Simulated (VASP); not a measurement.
# SrNb (P-6m2) in VASP: single point with PBE

Aim: the single point of SrNb with PBE.

Everything below comes from runs of VASP 6.6.1. Logs are shortened: lines on timing, memory, paths and dates and some standing lists are left out, and cuts for length are marked.

### 1 The cell of the first run

The structure is hexagonal, space group P-6m2 (No. 187). The conventional cell has a = 3.258 Å, b = 3.258 Å, c = 5.763 Å, α = 90.00°, β = 90.00°, γ = 120.00°. Within 4.3 Å of Sr (site symmetry -6m2) lie 6 Sr at 3.26 Å and 6 Nb at 3.44 Å. Within 4.3 Å of Nb (site symmetry -6m2) lie 6 Nb at 3.26 Å and 6 Sr at 3.44 Å.

### 2 Single point, PBE

File INCAR:

```
ALGO = Normal
EDIFF = 1E-6
ENCUT = 500
GGA = PE
GGA_COMPAT = F
ISIF = 2
ISMEAR = 0
LASPH = T
LCHARG = F
LREAL = F
LWAVE = F
NBANDS = 18
NELM = 120
PREC = Accurate
SIGMA = 0.2
```

File KPOINTS:

```
k-points
0
Gamma
  6 6 4
```

File POSCAR:

```
SrNb
1.0
    3.2580843221      0.0000000027      0.0000000000
   -1.6290421633      2.8215837892      0.0000000000
    0.0000000000      0.0000000000      5.7629932645
Sr Nb
1 1
Direct
    0.3333333333      0.6666666667      0.5000000000
    0.0000000000      0.0000000000      0.0000000000
```

Potentials or basis: VASP PAW PBE potentials, release 64 (Sr_sv, Nb_sv).

Launch:

```
$ cat potpaw_PBE.64/Sr_sv/POTCAR potpaw_PBE.64/Nb_sv/POTCAR > POTCAR
$ mpirun -np 1 vasp_std > vasp.out
```

OUTCAR:

```text
EDIFF = 1E-6
   ENCUT = 500
   GGA = PE
   ISIF = 2
   ISMEAR = 0
   LASPH = T
   LREAL = F
   NELM = 120
   PREC = Accurate

 ion  position               nearest neighbor table
   1  0.333  0.667  0.500-   2 3.44   2 3.44   2 3.44   2 3.44   2 3.44   2 3.44
   2  0.000  0.000  0.000-   1 3.44   1 3.44   1 3.44   1 3.44   1 3.44   1 3.44

  LATTYP: Found a hexagonal cell.
 ALAT       =     3.2580843221
 C/A-ratio  =     1.7688287640

  Lattice vectors:

 A1 = (   3.2580843221,   0.0000000027,   0.0000000000)
 A2 = (  -1.6290421633,   2.8215837892,   0.0000000000)
 A3 = (   0.0000000000,   0.0000000000,   5.7629932645)

Analysis of symmetry for initial positions (statically):
=====================================================================
 Subroutine PRICEL returns:
 Original cell was already a primitive cell.

 Routine SETGRP: Setting up the symmetry group for a
 hexagonal supercell.

 Subroutine GETGRP returns: Found 12 space group operations
 (whereof 12 operations were pure point group operations)
 out of a pool of 24 trial point group operations.

The static configuration has the point symmetry D_3h.

Analysis of symmetry for dynamics (positions and initial velocities):
=====================================================================
 Subroutine PRICEL returns:
 Original cell was already a primitive cell.

 Routine SETGRP: Setting up the symmetry group for a
 hexagonal supercell.

 Subroutine GETGRP returns: Found 12 space group operations
 (whereof 12 operations were pure point group operations)
 out of a pool of 24 trial point group operations.

The dynamic configuration has the point symmetry D_3h.

 Subroutine INISYM returns: Found 12 space group operations
 (whereof 12 operations are pure point group operations),
 and found     1 'primitive' translations

----------------------------------------------------------------------------------------

                                     Primitive cell

  volume of cell :      52.9790

  direct lattice vectors                    reciprocal lattice vectors
     3.258084322  0.000000003  0.000000000     0.306928827  0.177205441  0.000000000
    -1.629042163  2.821583789  0.000000000    -0.000000000  0.354410882  0.000000000
     0.000000000  0.000000000  5.762993265     0.000000000  0.000000000  0.173520939

  length of vectors
     3.258084322  3.258084322  5.762993265     0.354410882  0.354410882  0.173520939

  position of ions in fractional coordinates (direct lattice)
     0.333333333  0.666666667  0.500000000
     0.000000000  0.000000000  0.000000000

  ion indices of the primitive-cell ions
   primitive index   ion index
                 1           1
                 2           2

----------------------------------------------------------------------------------------

 KPOINTS: k-points

Automatic generation of k-mesh.
 Grid dimensions read from file:
 generate k-points for:    6    6    4

 Generating k-lattice:

  Cartesian coordinates                     Fractional coordinates (reciprocal lattice)
     0.051154805  0.029534240  0.000000000     0.166666667  0.000000000  0.000000000
    -0.000000000  0.059068480  0.000000000     0.000000000  0.166666667  0.000000000
     0.000000000  0.000000000  0.043380235     0.000000000  0.000000000  0.250000000

  Length of vectors
     0.059068480  0.059068480  0.043380235

  Shift w.r.t. Gamma in fractional coordinates (k-lattice)
     0.000000000  0.000000000  0.000000000

 Subroutine IBZKPT returns following result:
 ===========================================

 Found     21 irreducible k-points:

 Following reciprocal coordinates:
            Coordinates               Weight
  0.000000  0.000000  0.000000      1.000000
  0.166667 -0.000000  0.000000      6.000000
  0.333333 -0.000000  0.000000      6.000000
  0.500000 -0.000000  0.000000      3.000000
  0.166667  0.166667  0.000000      6.000000
  0.333333  0.166667  0.000000     12.000000
[... 13 lines left out ...]
  0.333333  0.166667  0.500000     12.000000
  0.333333  0.333333  0.500000      2.000000
   k-points           NKPTS =     21   k-points in BZ     NKDIM =     21   number of bands    NBANDS=     18
   number of dos      NEDOS =    301   number of ions     NIONS =      2
   total plane-waves  NPLWV =  24192
   dimension x,y,z NGX =    24 NGY =   24 NGZ =   42
   dimension x,y,z NGXF=    48 NGYF=   48 NGZF=   84
   ions per type =               1   1
   NGX,Y,Z   is equivalent  to a cutoff of  12.25, 12.25, 12.12 a.u.
   NGXF,Y,Z  is equivalent  to a cutoff of  24.49, 24.49, 24.23 a.u.
 SYSTEM =  unknown system
   PREC   = accura    normal or accurate (medium, high low for compatibility)
   ISTART =      0    job   : 0-new  1-cont  2-samecut
   ICHARG =      2    charge: 1-file 2-atom 10-const
   ISPIN  =      1    spin polarized calculation?
   LNONCOLLINEAR =      F non collinear calculations
   LSORBIT =      F    spin-orbit coupling
   LASPH  =      T    aspherical Exc in radial PAW
   ENCUT  =  500.0 eV  36.75 Ry    6.06 a.u.   5.94  5.94 10.51*2*pi/ulx,y,z
   NELM   =    120;   NELMIN=  2; NELMDL= -5     # of ELM steps
   EDIFF  = 0.1E-05   stopping-criterion for ELM
   LREAL  =      F    real-space projection
[... 7 lines left out ...]
   TEBEG  =    0.0;   TEEND  =   0.0 temperature during run
   PSTRESS=    0.0 pullay stress
   NELECT =      23.0000    total number of electrons
   NUPDOWN=      -1.0000    fix difference up-down
   EMIN   =  10.00;   EMAX   =-10.00  energy-range for DOS
   EFERMI =   0.00;   METHOD = LEGACY
   ISMEAR =     0;   SIGMA  =   0.20  broadening in eV -4-tet -1-fermi 0-gaus
   EFERMI_NEDOS =   21; number of points for ismear=-14 and -15
   IALGO  =     38    algorithm
   IMIX   =      4    mixing-type and parameters
     AMIX     =   0.40;   BMIX     =  1.00
     AMIX_MAG =   1.60;   BMIX_MAG =  1.00
  volume/ion in A,a.u.               =      26.49       178.76
  Fermi-wavevector in a.u.,A,eV,Ry     =   1.239604  2.342512 20.906959  1.536618
  Thomas-Fermi vector in A             =   2.374080
   LORBIT       =      0    0 simple, 1 ext, 2 COOP (PROOUT), +10 PAW based schemes
   GGA     = PE    functional components
   LHFCALC =     F    Hartree Fock is set to
   AEXX    =    0.0000 exact exchange contribution
   IVDW    =     0    specifies the selected vdW correction
   LEPSILON=     F    determine dielectric tensor
   LRPA    =     F    only Hartree local field effects (RPA)
 non-spin polarized calculation
 Gauss-broadening in eV      SIGMA  =   0.20
  energy-cutoff  :      500.00
  volume of cell :       52.98
 maximum number of plane-waves:      1380
 NGX is ok and might be reduce to    24
   NGX = 11   NGY = 11   NGZ = 21

 number of electron      23.0000001 magnetization

 Free energy of the ion-electron system (eV)
  ---------------------------------------------------
  ext. energy  EPLUGINS =         0.00000000
  ---------------------------------------------------
  free energy    TOTEN  =        -9.60404442 eV

  energy without entropy =       -9.53244293  energy(sigma->0) =       -9.56824368

 E-fermi :   5.7630     XC(G=0): -10.2704

 val. band max:        5.7621210960   @ k =   0.3333   0.3333   0.0000
 cond. band min:       5.8223918265   @ k =   0.1667  -0.0000   0.2500
 fundamental gap:      0.0602707305
 Fermi energy:         5.7630264180

 k-point     1 :       0.0000    0.0000    0.0000
  band No.  band energies     occupation
      1     -49.2399      2.00000
      2     -29.6952      2.00000
      3     -25.2892      2.00000
      4     -25.0263      2.00000
      5     -25.0263      2.00000
      6     -11.6361      2.00000
[... 10 lines left out ...]
     17       9.5039      0.00000
     18       9.5039      0.00000

 k-point     2 :       0.1667   -0.0000    0.0000
  band No.  band energies     occupation
      1     -49.2296      2.00000
      2     -29.6310      2.00000
      3     -25.2751      2.00000
      4     -25.1218      2.00000
      5     -25.0491      2.00000
      6     -11.5605      2.00000
[... 10 lines left out ...]
     17       8.7036      0.00000
     18      10.3997      0.00000

 k-point     3 :       0.3333   -0.0000    0.0000
  band No.  band energies     occupation
      1     -49.2089      2.00000
      2     -29.4990      2.00000
      3     -25.3088      2.00000
      4     -25.2470      2.00000
      5     -25.0942      2.00000
      6     -12.3206      2.00000
[... 10 lines left out ...]
     17      10.1205      0.00000
     18      12.5967      0.00000

 k-point     4 :       0.5000   -0.0000    0.0000
  band No.  band energies     occupation
      1     -49.1986      2.00000
      2     -29.4311      2.00000
      3     -25.4004      2.00000
      4     -25.2328      2.00000
      5     -25.1166      2.00000
      6     -12.7070      2.00000
[... 10 lines left out ...]
     17      11.2735      0.00000
     18      12.4392      0.00000

 k-point     5 :       0.1667    0.1667    0.0000
  band No.  band energies     occupation
      1     -49.2141      2.00000
      2     -29.5326      2.00000
      3     -25.2540      2.00000
      4     -25.2447      2.00000
      5     -25.1013      2.00000
      6     -12.0354      2.00000
[... 10 lines left out ...]
     17       8.5829      0.00000
     18      11.9324      0.00000

 k-point     6 :       0.3333    0.1667    0.0000
  band No.  band energies     occupation
      1     -49.1986      2.00000
      2     -29.4314      2.00000
      3     -25.3533      2.00000
      4     -25.2329      2.00000
      5     -25.1658      2.00000
      6     -12.5044      2.00000
[... 244 lines left out ...]
 k-point    18 :       0.5000   -0.0000    0.5000
  band No.  band energies     occupation
      1     -49.1986      2.00000
      2     -29.4309      2.00000
      3     -25.4019      2.00000
      4     -25.2327      2.00000
      5     -25.1166      2.00000
      6     -12.6989      2.00000
[... 10 lines left out ...]
     17      10.2184      0.00000
     18      11.0501      0.00000

 k-point    19 :       0.1667    0.1667    0.5000
  band No.  band energies     occupation
      1     -49.2141      2.00000
      2     -29.5336      2.00000
      3     -25.2510      2.00000
      4     -25.2456      2.00000
      5     -25.1013      2.00000
      6     -12.0295      2.00000
[... 10 lines left out ...]
     17      10.1807      0.00000
     18      10.8473      0.00000

 k-point    20 :       0.3333    0.1667    0.5000
  band No.  band energies     occupation
      1     -49.1986      2.00000
      2     -29.4312      2.00000
      3     -25.3545      2.00000
      4     -25.2326      2.00000
      5     -25.1659      2.00000
      6     -12.4975      2.00000
[... 10 lines left out ...]
     17      10.3384      0.00000
     18      11.0079      0.00000

 k-point    21 :       0.3333    0.3333    0.5000
  band No.  band energies     occupation
      1     -49.1934      2.00000
      2     -29.3967      2.00000
      3     -25.2910      2.00000
      4     -25.2886      2.00000
      5     -25.2265      2.00000
      6     -12.2145      2.00000
[... 10 lines left out ...]
     17       9.7125      0.00000
     18      12.4389      0.00000

------------------------ aborting loop because EDIFF is reached ----------------------------------------

  FORCE on cell =-STRESS in cart. coord.  units (eV):
  Direction    XX          YY          ZZ          XY          YZ          ZX
  --------------------------------------------------------------------------------------
  -------------------------------------------------------------------------------------
  Total        0.0038577      0.0038577      0.0528920      0.0000000      0.0000000      0.0000000
  in kB        0.1166634      0.1166634      1.5995471      0.0000000      0.0000000      0.0000000
  external PRESSURE =       0.6109580 kB  Pullay stress =       0.0000000 kB

 VOLUME and BASIS-vectors are now :
 -----------------------------------------------------------------------------
  energy-cutoff  :      500.00
  volume of cell :       52.98
      direct lattice vectors                 reciprocal lattice vectors
     3.258084322  0.000000003  0.000000000     0.306928827  0.177205441  0.000000000
    -1.629042163  2.821583789  0.000000000    -0.000000000  0.354410882  0.000000000
     0.000000000  0.000000000  5.762993265     0.000000000  0.000000000  0.173520939

 POSITION                                       TOTAL-FORCE (eV/Angst)
 -----------------------------------------------------------------------------------
     -0.00000      1.88106      2.88150        -0.000000     -0.000000      0.000000
      0.00000      0.00000      0.00000         0.000000      0.000000      0.000000
 -----------------------------------------------------------------------------------
    total drift:                                0.000000     -0.000000     -0.000000

  FREE ENERGIE OF THE ION-ELECTRON SYSTEM (eV)
  ---------------------------------------------------
  free  energy   TOTEN  =        -9.6040444230 eV

  energy  without entropy=       -9.5324429308  energy(sigma->0) =       -9.56824368
```

It took 34 s on 1 thread of Intel Xeon 8259CL, shared host; peak memory 0.17 GiB.

What came out:

* Free energy: -9.6040 eV
* Pressure: 0.1 GPa

Stress tensor (GPa, compression positive):
```
0.01 0.00 0.00
0.00 0.01 0.00
0.00 0.00 0.16
```

Levels at points of the mesh, in eV from the Fermi level:
```tsv
k point	band 9	band 10	band 11	band 12	band 13	band 14
(0.00, 0.00, 0.00)	-4.74	-2.14	0.51	0.51	1.07	1.16
(0.50, 0.00, 0.00)	-2.15	-1.49	-1.21	0.57	1.12	1.12
(0.00, 0.00, 0.50)	-3.74	-2.60	-0.39	0.47	0.47	1.33
(0.50, 0.00, 0.50)	-2.32	-1.85	-0.91	0.08	1.42	1.46
```

Caveat: the k points lie up to 0.37 Å⁻¹ apart.
